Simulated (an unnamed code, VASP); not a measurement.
Mg2Ge2N: VASP beside the unnamed code

File INCAR:

```
SYSTEM = Mg2Ge2N
PREC = Accurate ; ENCUT = 600
EDIFF = 1E-6 ; ISMEAR = 0
SIGMA = 0.1 ; LREAL = .False.
LASPH = .True. ; NELM = 100
ALGO = Normal ; ISIF = 3
LWAVE = .False. ; LCHARG = .False.
GGA = PE ; IBRION = 2
NSW = 100 ; EDIFFG = -0.01
```

KPOINTS

```
Automatic mesh
0
Gamma
  12 12 6
  0 0 0
```

File POSCAR:

```
Mg2Ge2N
1.0
    4.1883249816      0.0000000000      0.0000000000
   -2.0941624908      3.6271958334      0.0000000000
    0.0000000000      0.0000000000      5.9540987670
Mg Ge N
2 2 1
Direct
    0.3333333333      0.6666666667      0.0000000000
    0.6666666667      0.3333333333      0.0000000000
    0.3333333333      0.6666666667      0.5000000000
    0.6666666667      0.3333333333      0.5000000000
    0.0000000000      0.0000000000      0.0000000000
```

Input for the unnamed code:

```yaml
crystal:
  lattice:
    - [4.1883249816, 0.0, 0.0]
    - [-2.0941624908, 3.6271958334, 0.0]
    - [0.0, 0.0, 5.954098767]
  atoms:
    - { symbol: Mg, position: [0.3333333333, 0.6666666667, 0.0] }
    - { symbol: Mg, position: [0.6666666667, 0.3333333333, 0.0] }
    - { symbol: Ge, position: [0.3333333333, 0.6666666667, 0.5] }
    - { symbol: Ge, position: [0.6666666667, 0.3333333333, 0.5] }
    - { symbol: "N", position: [0.0, 0.0, 0.0] }
basis:
  ecutwfc: 420
kpoints:
  mp_grid: { grid: [12, 12, 6] }
hamiltonian:
  xc: pbe
scf:
  occupations: { method: gaussian, width: 0.1 }
output:
  forces: true
  stress: true
  eigenvalues: true
  write_density: true
  write_potential: true
  elf: true
  volumetric_format: npy
relax:
  adjacent_minimum: "off"
  f_tol: 0.01
  max_steps: 80
  cell: { stress_tol: 0.05 }
```

Alike in both runs: task relaxation of cell and atoms; functional PBE; k mesh 12 × 12 × 6; occupations gaussian, width 0.1 eV; no spin polarisation.

```csv
,VASP,unnamed code
version,VASP 6.6.1,unnamed code
potentials or method,"VASP PAW PBE potentials, release 64 (Mg, Ge_d, N)","scalar-relativistic, plane waves, PAW"
plane-wave cutoff (eV),600,420
valence electrons in the cell,37,53
```

```tsv
	VASP	unnamed code	unnamed code less VASP
gap on the k mesh at the Fermi level, each at its own relaxed structure (eV)	none	none	-
relaxed volume (Å³/atom)	18.09	18.14	+0.048
relaxed length of the cell vector where the two differ most in proportion (Å)	5.954	5.963	+0.0090
```

A gap of «none» marks a metal or a gap that the smearing closes. VASP's potentials hold 37 valence electrons a cell and the unnamed code's 53, so a difference there can come from the potentials and not from the codes.

Noted on VASP's run: the relaxation stopped at its first step, so nothing moved.

Run times:

- unnamed code: 50 s of wall time on 1 thread of an Intel Xeon at 2.7 GHz, started by `dft run input.yaml --threads 1 --pin off --max-ram 2560MiB --backend cpu --events-out ev --progress --plain --runs-dir out`.

Each time is that of a single run on a host shared with other jobs, which can slow it. The unnamed code's time covers its whole relaxation, of 4 steps. The unnamed code was a development build.
